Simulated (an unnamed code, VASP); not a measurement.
## One calculation of BN, two programs

Contents of POSCAR:

```
BN
1.0
    0.0000000000      1.8048254650      1.8409219743
    1.8048254650      0.0000000000      1.8409219743
    1.8048254650      1.8048254650      0.0000000000
B N
1 1
Direct
    0.0000000000      0.0000000000      0.0000000000
    0.2500000000      0.2500000000      0.2500000000
```

The input INCAR.step1:

```
PREC     = Accurate       # precision mode
ENCUT    = 1460           # plane-wave cutoff, eV
ISMEAR   = 0              # smearing method
SIGMA    = 0.01           # smearing width, eV
LREAL    = F              # projectors in reciprocal space
LASPH    = T              # aspherical terms in the spheres
NELM     = 120            # most SCF steps
NBANDS   = 11             # bands
GGA      = PE             # functional
ALGO     = Normal         # electronic algorithm
EDIFF    = 1E-5           # SCF threshold, eV
LWAVE    = T              # write WAVECAR
LCHARG   = F              # write CHGCAR
GGA_COMPAT= F
```

File INCAR.step2:

```
PREC     = Accurate       # precision mode
ENCUT    = 1460           # plane-wave cutoff, eV
EDIFF    = 1E-6           # SCF threshold, eV
ISMEAR   = 0              # smearing method
SIGMA    = 0.01           # smearing width, eV
LREAL    = F              # projectors in reciprocal space
LASPH    = T              # aspherical terms in the spheres
NELM     = 120            # most SCF steps
ALGO     = Normal         # electronic algorithm
ISIF     = 2              # what is computed and relaxed
LWAVE    = F              # write WAVECAR
LCHARG   = F              # write CHGCAR
METAGGA  = R2SCAN         # meta-GGA
LMIXTAU  = T            
NBANDS   = 11             # bands
ISTART   = 1            
GGA_COMPAT= F
```

File KPOINTS:

```
Automatic mesh
0
Gamma
  12 12 12
```

Input for the unnamed code:

```yaml
crystal:
  lattice:
    - [0.0, 1.804825465, 1.8409219743]
    - [1.804825465, 0.0, 1.8409219743]
    - [1.804825465, 1.804825465, 0.0]
  atoms:
    - { symbol: B, position: [0.0, 0.0, 0.0] }
    - { symbol: "N", position: [0.25, 0.25, 0.25] }
kpoints:
  mp_grid: { grid: [12, 12, 12] }
  band_path:
    path:
      - [0.0, 0.0, 0.0]
      - [-0.5, -0.5, 0.0]
      - [-0.375, -0.375, 0.25]
      - [-0.375, 0.0, 0.375]
      - [0.0, 0.0, 0.5]
      - [-0.5, -0.25, 0.25]
      - [0.0, 0.5, 0.5]
    npoints: 1
hamiltonian:
  xc: r2scan
scf:
  occupations: { method: fixed }
  n_extra_bands: 4
output:
  forces: true
  stress: true
  eigenvalues: true
```

Change from the starting cell: uniaxial_z strain +2.0%.

Alike in both runs: task single point; functional r2SCAN; k mesh 12 × 12 × 12; no spin polarisation.

|  | VASP | unnamed code |
| --- | --- | --- |
| version | VASP 6.6.1 | unnamed code |
| potentials or method | VASP PAW PBE potentials, release 64 (B_h, N_h) | plane waves, PAW |
| plane-wave cutoff (eV) | 1460 | 500 |
| occupations | gaussian, width 0.01 eV | fixed |
| valence electrons in the cell | 8 | 8 |

|  | VASP | unnamed code | unnamed code less VASP |
| --- | --- | --- | --- |
| gap on the k mesh at the Fermi level (eV) | 4.79 | 4.80 | +0.005 |
| pressure (GPa) | -7.9 | -7.5 | +0.43 |
| traceless stress, the component that is largest in VASP (GPa) | -8.64 | -8.63 | +0.018 |

VASP's potentials were made for PBE, not for r2SCAN.

How long it took:

- unnamed code: 1.8 s of wall time on 2 threads of an AMD EPYC 7R13 (Zen 3), started by `dft run input.yaml --threads 2 --pin off --max-ram 29491MiB --backend cpu --events-out ev --progress --plain --runs-dir out`.

Each run was timed once on a host shared with other jobs, which can slow it. A time includes anything else that the run computed. The unnamed code was a development build. These times show the scale of the cost.
